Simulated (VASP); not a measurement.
Write the native input for VASP 6.6.1 that does the following.

* Task: single point
* Functional: r2SCAN
* Potentials or basis: VASP PAW PBE potentials, release 64 (Fe, O)
* Cutoff: 660 eV
* k mesh: 9 × 9 × 9
* Occupations: gaussian, width 0.1 eV
* Spin: collinear spin, ferromagnetic start
* Starting moments: [4.0, 0.0] μB
* Dipole correction: no
* Further INCAR settings: ALGO = Normal; EDIFF = 1e-06; NBANDS = 18

Crystal: FeO.

```
Fe O
1.0
     1.51768    0.87623    2.51579
    -1.51768    0.87623    2.51579
     0.00000   -1.75247    2.51579
Fe O
1 1
Cartesian
  0.0000 0.0000 0.0000
  0.0000 0.0000 3.7737
```

These files were run (other wordings do the same):

POSCAR

```
FeO
1.0
    1.5176813758      0.8762337509      2.5157933572
   -1.5176813758      0.8762337509      2.5157933572
    0.0000000000     -1.7524675018      2.5157933572
Fe O
1 1
Direct
    0.0000000000      0.0000000000      0.0000000000
    0.5000000000      0.5000000000      0.5000000000
```

INCAR.step1

```
PREC = Accurate
ENCUT = 660
ISMEAR = 0
SIGMA = 0.1
LREAL = False
LASPH = True
NELM = 200
ISPIN = 2
MAGMOM = 4 0
LMAXMIX = 4
NBANDS = 18
GGA = PE
ALGO = Normal
EDIFF = 1E-5
LWAVE = True
LCHARG = False
GGA_COMPAT = False
```

INCAR.step2

```
PREC = Accurate
ENCUT = 660
EDIFF = 1E-6
ISMEAR = 0
SIGMA = 0.1
LREAL = False
LASPH = True
NELM = 200
ALGO = Normal
ISIF = 2
LWAVE = False
LCHARG = False
ISPIN = 2
MAGMOM = 4 0
LORBIT = 11
LMAXMIX = 4
METAGGA = R2SCAN
LMIXTAU = True
NBANDS = 18
ISTART = 1
GGA_COMPAT = False
```

KPOINTS

```
Automatic mesh
0
Gamma
  9 9 9
```

Potentials or basis: VASP PAW PBE potentials, release 64 (Fe, O).

Run with:

```console
$ cat potpaw_PBE.64/Fe/POTCAR potpaw_PBE.64/O/POTCAR > POTCAR
$ cp INCAR.step1 INCAR
$ mpirun -np 1 vasp_std > vasp.out
$ cp INCAR.step2 INCAR
$ mpirun -np 1 vasp_std > vasp.out
```

It gave:

```
Pressure                                              : -6.8 GPa
Band gap on the k mesh                                : zero (filled and empty bands overlap)
Net moment                                            : 4.00 μB per cell
Site moments                                          : Fe +3.69; O +0.28 μB
Valence electrons inside the program's atomic spheres : Fe 6.70; O 5.03
```

Caveat: the cell stands under tension; the PAW data sets were made with another functional, which shifts forces and pressure a little; a cell with one magnetic atom can't hold antiferromagnetic order, which such compounds often take; semilocal functionals often make such compounds metallic where correlation or magnetic order opens a gap, which also shifts bond lengths.

Wall time 7 min on 1 thread of Intel Xeon 8481C, on a shared host, peak memory 0.23 GiB.
